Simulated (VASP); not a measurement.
# AlN (F-43m) in VASP: single point with r2SCAN+D3(BJ)

Aim: the single point of AlN with r2SCAN+D3(BJ).

Everything below comes from runs of VASP 6.6.1. Logs are shortened: lines on timing, memory, paths and dates and some standing lists are left out, and cuts for length are marked.

### Step 1. The cell of the first run

Symmetry: F-43m, No. 216, cubic system. The conventional cell has a = 4.368 Å, b = 4.368 Å, c = 4.368 Å, α = 90.00°, β = 90.00°, γ = 90.00°. Al (site symmetry -43m) has 4 N at 1.89 Å within 2.5 Å. Within 2.5 Å of N (site symmetry -43m) lie 4 Al at 1.89 Å.

### Step 2. Single point, r2SCAN+D3(BJ)

POSCAR reads:

```
AlN
1.0
    3.0886330000      0.0000000000      0.0000000000
    1.5443165000      2.6748346410      0.0000000000
    1.5443165000      0.8916115470      2.5218582842
Al N
1 1
Direct
    0.0000000000      0.0000000000      0.0000000000
    0.7500000000      0.7500000000      0.7500000000
```

INCAR.step1 reads:

```
  PREC = Accurate
  ENCUT = 660
  ISMEAR = 1
  SIGMA = 0.05
  LREAL = F
  LASPH = T
  NELM = 120
  NBANDS = 11
  GGA = PE
  ALGO = Normal
  EDIFF = 1E-5
  LWAVE = T
  LCHARG = F
  GGA_COMPAT = F
```

INCAR.step2 reads:

```
  PREC = Accurate
  ENCUT = 660
  EDIFF = 1E-6
  ISMEAR = 1
  SIGMA = 0.05
  LREAL = F
  LASPH = T
  NELM = 120
  ALGO = Normal
  ISIF = 2
  LWAVE = F
  LCHARG = F
  METAGGA = R2SCAN
  LMIXTAU = T
  IVDW = 12
  VDW_S6 = 1.0
  VDW_S8 = 0.78981345
  VDW_A1 = 0.49484001
  VDW_A2 = 5.73083694
  NBANDS = 11
  ISTART = 1
  GGA_COMPAT = F
```

KPOINTS reads:

```
regular mesh
0
Gamma
  11 11 11
```

Potentials or basis: VASP PAW PBE potentials, release 64 (Al, N).

On the command line:

```
cat potpaw_PBE.64/Al/POTCAR potpaw_PBE.64/N/POTCAR > POTCAR
cp INCAR.step1 INCAR
mpirun -np 1 vasp_std > vasp.out
cp INCAR.step2 INCAR
mpirun -np 1 vasp_std > vasp.out
```

OUTCAR:

```text
PREC = Accurate
   ENCUT = 660
   EDIFF = 1E-6
   ISMEAR = 1
   LREAL = F
   LASPH = T
   NELM = 120
   ISIF = 2
   METAGGA = R2SCAN
   IVDW = 12
   ISTART = 1
 IVDW          = 12

 ion  position               nearest neighbor table
   1  0.000  0.000  0.000-   2 1.89   2 1.89   2 1.89   2 1.89
   2  0.750  0.750  0.750-   1 1.89   1 1.89   1 1.89   1 1.89

  LATTYP: Found a face centered cubic cell.
 ALAT       =     4.3679866778

  Lattice vectors:

 A1 = (   3.0886330000,   0.0000000000,   0.0000000000)
 A2 = (   1.5443165000,   2.6748346410,   0.0000000000)
 A3 = (   1.5443165000,   0.8916115470,   2.5218582842)

Analysis of symmetry for initial positions (statically):
=====================================================================
 Subroutine PRICEL returns:
 Original cell was already a primitive cell.

 Routine SETGRP: Setting up the symmetry group for a
 face centered cubic supercell.

 Subroutine GETGRP returns: Found 24 space group operations
 (whereof 24 operations were pure point group operations)
 out of a pool of 48 trial point group operations.

The static configuration has the point symmetry T_d .

Analysis of symmetry for dynamics (positions and initial velocities):
=====================================================================
 Subroutine PRICEL returns:
 Original cell was already a primitive cell.

 Routine SETGRP: Setting up the symmetry group for a
 face centered cubic supercell.

 Subroutine GETGRP returns: Found 24 space group operations
 (whereof 24 operations were pure point group operations)
 out of a pool of 48 trial point group operations.

The dynamic configuration has the point symmetry T_d .

 Subroutine INISYM returns: Found 24 space group operations
 (whereof 24 operations are pure point group operations),
 and found     1 'primitive' translations

----------------------------------------------------------------------------------------

                                     Primitive cell

  volume of cell :      20.8345

  direct lattice vectors                    reciprocal lattice vectors
     3.088633000  0.000000000  0.000000000     0.323767829 -0.186927443 -0.132177663
     1.544316500  2.674834641  0.000000000     0.000000000  0.373854886 -0.132177663
     1.544316500  0.891611547  2.521858284     0.000000000  0.000000000  0.396532988

  length of vectors
     3.088633000  3.088633000  3.088633000     0.396532988  0.396532988  0.396532988

[... 81 lines left out ...]
   LREAL  =      F    real-space projection
[... 7 lines left out ...]
   TEBEG  =    0.0;   TEEND  =   0.0 temperature during run
   PSTRESS=    0.0 pullay stress
   NELECT =       8.0000    total number of electrons
   NUPDOWN=      -1.0000    fix difference up-down
   EMIN   =  10.00;   EMAX   =-10.00  energy-range for DOS
   EFERMI =   0.00;   METHOD = LEGACY
   ISMEAR =     1;   SIGMA  =   0.05  broadening in eV -4-tet -1-fermi 0-gaus
   EFERMI_NEDOS =   21; number of points for ismear=-14 and -15
   IALGO  =     38    algorithm
   IMIX   =      4    mixing-type and parameters
     AMIX     =   0.40;   BMIX     =  1.00
     AMIX_MAG =   1.60;   BMIX_MAG =  1.00
  volume/ion in A,a.u.               =      10.42        70.30
  Fermi-wavevector in a.u.,A,eV,Ry     =   1.189899  2.248584 19.263947  1.415860
  Thomas-Fermi vector in A             =   2.325996
   LORBIT       =      0    0 simple, 1 ext, 2 COOP (PROOUT), +10 PAW based schemes
   METAGGA = R2SCAN    functional components
   LHFCALC =     F    Hartree Fock is set to
   AEXX    =    0.0000 exact exchange contribution
   IVDW    =    12    specifies the selected vdW correction
   LEPSILON=     F    determine dielectric tensor
   LRPA    =     F    only Hartree local field effects (RPA)
 non-spin polarized calculation
 Methfessel and Paxton  Order N= 1 SIGMA  =   0.05
  energy-cutoff  :      660.00
  volume of cell :       20.83
 maximum number of plane-waves:       821
 NGX is ok and might be reduce to    28

 number of electron       7.9999999 magnetization

 Free energy of the ion-electron system (eV)
  ---------------------------------------------------
  ext. energy  EPLUGINS =         0.00000000
  ---------------------------------------------------
  free energy    TOTEN  =       -19.17878187 eV

  energy without entropy =      -19.17886521  energy(sigma->0) =      -19.17880965

 E-fermi :   5.7200     XC(G=0): -11.4185

 val. band max:        5.6931146852   @ k =   0.0000   0.0000   0.0000
 cond. band min:       9.7541266271   @ k =   0.4545   0.4545  -0.0000
 fundamental gap:      4.0610119420
 Fermi energy:         5.7199795108

 k-point     1 :       0.0000    0.0000    0.0000
  band No.  band energies     occupation
      1     -10.0492      2.00000
      2       5.6931      1.77983
      3       5.6931      1.77983
      4       5.6931      1.77978
      5      10.5853      0.00000
      6      19.2146      0.00000
      7      19.2146      0.00000
      8      19.2146      0.00000
      9      24.2271      0.00000
     10      24.2271      0.00000
     11      25.9386      0.00000
[... 309 lines left out ...]
 k-point    24 :      -0.1818    0.1818    0.0000
  band No.  band energies     occupation
      1      -8.8912      2.00000
      2       2.2251      2.00000
      3       4.2642      2.00000
      4       5.5116      2.00000
      5      13.7301      0.00000
      6      17.0043      0.00000
      7      18.0682      0.00000
      8      19.1465      0.00000
      9      21.3304      0.00000
     10      24.8865      0.00000
     11      27.8930      0.00000

 [... further k-points ...]

------------------------ aborting loop because EDIFF is reached ----------------------------------------

 Edisp (eV)   -0.25355

 E8    (eV) :    -0.0762

  FORCE on cell =-STRESS in cart. coord.  units (eV):
  Direction    XX          YY          ZZ          XY          YZ          ZX
  --------------------------------------------------------------------------------------
  -------------------------------------------------------------------------------------
  Total      -0.26938    -0.26938    -0.26938     0.00000     0.00000    -0.00000
  in kB     -20.71509   -20.71509   -20.71509     0.00000     0.00000    -0.00000
  external pressure =      -20.72 kB  Pullay stress =        0.00 kB

 VOLUME and BASIS-vectors are now :
 -----------------------------------------------------------------------------
  energy-cutoff  :      660.00
  volume of cell :       20.83
      direct lattice vectors                 reciprocal lattice vectors
     3.088633000  0.000000000  0.000000000     0.323767829 -0.186927443 -0.132177663
     1.544316500  2.674834641  0.000000000     0.000000000  0.373854886 -0.132177663
     1.544316500  0.891611547  2.521858284     0.000000000  0.000000000  0.396532988

 POSITION                                       TOTAL-FORCE (eV/Angst)
 -----------------------------------------------------------------------------------
      0.00000      0.00000      0.00000         0.000000     -0.000000      0.000000
      4.63295      2.67483      1.89139        -0.000000      0.000000     -0.000000
 -----------------------------------------------------------------------------------
    total drift:                               -0.000000     -0.000000     -0.000000

  FREE ENERGIE OF THE ION-ELECTRON SYSTEM (eV)
  ---------------------------------------------------
  free  energy   TOTEN  =       -19.4323303134 eV

  energy  without entropy=      -19.4324136560  energy(sigma->0) =      -19.43235809
```

OSZICAR.step1:

```text
N       E                     dE             d eps       ncg     rms          rms(c)
DAV:   1     0.180539484892E+02    0.18054E+02   -0.44971E+03  1232   0.750E+02
DAV:   2    -0.159384367928E+02   -0.33992E+02   -0.32227E+02  1495   0.172E+02
DAV:   3    -0.172183081457E+02   -0.12799E+01   -0.12781E+01  1562   0.307E+01
DAV:   4    -0.172260747810E+02   -0.77666E-02   -0.77659E-02  1424   0.249E+00
DAV:   5    -0.172261758802E+02   -0.10110E-03   -0.10110E-03  1520   0.278E-01    0.861E+00
DAV:   6    -0.148534247943E+02    0.23728E+01   -0.11893E+01  1562   0.189E+01    0.280E+00
DAV:   7    -0.148502937292E+02    0.31311E-02   -0.17216E-01  1406   0.321E+00    0.203E+00
DAV:   8    -0.148453112957E+02    0.49824E-02   -0.28421E-02  1379   0.177E+00    0.579E-01
DAV:   9    -0.148438823997E+02    0.14289E-02   -0.38228E-03  1518   0.414E-01    0.232E-01
DAV:  10    -0.148439222523E+02   -0.39853E-04   -0.56326E-04  1372   0.159E-01    0.226E-02
DAV:  11    -0.148439298356E+02   -0.75833E-05   -0.25975E-05  1463   0.348E-02
   1 F= -.14843930E+02 E0= -.14843958E+02  d E =0.842655E-04
```

Run time: 78 s. Hardware: 1 thread of Intel Xeon 8481C, shared host; peak memory 0.17 GiB.

Results:

```yaml
Free_energy: -19.4323 eV
Pressure: -2.1 GPa
Band_gap_on_the_k_mesh: 4.06 eV (least direct gap 4.89 eV)
Dispersion_energy_per_atom: -0.127 eV
```

Caveat: the PAW data sets were made with another functional, which shifts forces and pressure a little; an odd mesh through Γ misses points on the zone boundary, where band edges can lie.
